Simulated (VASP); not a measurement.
Fe, 2 atoms in the cell. Symmetry: I4/mmm, No. 139, tetragonal system. Conventional cell: a = 2.959 Å, b = 2.959 Å, c = 2.755 Å, α = 90.00°, β = 90.00°, γ = 90.00°. Within 3.3 Å of Fe (site symmetry 4/mmm) lie 14 Fe at 2.51 to 2.96 Å.  This cell differs from its parent crystal: biaxial strain in the a-b plane: +4.5 %.

```yaml
Program: VASP 6.6.1
Task: single point
Functional: PBE
Potentials_or_basis: VASP PAW PBE potentials, release 64 (Fe)
Cutoff: 520 eV
k_mesh: 14 × 14 × 14
Occupations: gaussian, width 0.1 eV
Spin: collinear spin, ferromagnetic start
Starting_moments: "[2.44, 2.44] μB"
Dipole_correction: no
Further_INCAR_settings: ALGO = Normal; EDIFF = 1e-07; NBANDS = 19
```

Potentials or basis: VASP PAW PBE potentials, release 64 (Fe).

Launch:

```sh
$ cat potpaw_PBE.64/Fe/POTCAR > POTCAR
$ mpirun -np 1 vasp_std > vasp.out
```

Hardware: 1 thread of Intel Xeon 8259CL, with other jobs on the host.

Task: How long does it take, and how much memory?

Result: Run time: 5.1 min on 1 thread of Intel Xeon 8259CL, with other jobs on the host, peak memory 0.29 GiB. Counts: scf iterations 17, k points 288.
